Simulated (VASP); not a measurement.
Here is a VASP 6.6.1 calculation.

Contents of INCAR:

```
PREC = Accurate
ENCUT = 400
EDIFF = 1E-6
ISMEAR = 0
SIGMA = 0.04
LREAL = F
LASPH = T
NELM = 120
ALGO = Normal
ISIF = 2
LWAVE = F
LCHARG = F
LDIPOL = T
IDIPOL = 3
DIPOL = 0.5 0.5 0.373
GGA = PS
IVDW = 12
NBANDS = 20
GGA_COMPAT = F
NELMDL = -8
```

File KPOINTS:

```
regular mesh
0
Gamma
  12 12 1
```

Contents of POSCAR:

```
Te2Mo
1.0
    3.3942094711      0.0000000000      0.0000000000
   -1.6971047356      2.9394716278      0.0000000000
    0.0000000000      0.0000000000     25.3000000000
Te Mo
2 1
Direct
    0.6666666667      0.3333333333      0.3007357995
    0.6666666667      0.3333333333      0.4456869688
    0.3333333333      0.6666666667      0.3731821459
```

Potentials or basis: VASP PAW PBE potentials, release 64 (Te, Mo_sv).

Command:

```console
$ cat potpaw_PBE.64/Te/POTCAR potpaw_PBE.64/Mo_sv/POTCAR > POTCAR
$ mpirun -np 1 vasp_std > vasp.out
```

(1) Estimate the band gap on the k mesh.

(2) What does it give for the largest force?

## Answers

(1) 1.16 eV (least direct gap 1.46 eV).

(2) 0.075 eV/Å.

Caveat: the PAW data sets were made with another functional, which shifts forces and pressure a little; spin-orbit coupling is left out, which moves the levels of the heavy elements.

Cost: the PBEsol+D3(BJ) single point behind this (3 atoms in its input) needed 94 s on one MPI rank of AMD EPYC 7R13 (Zen 3). The host was shared with other jobs.
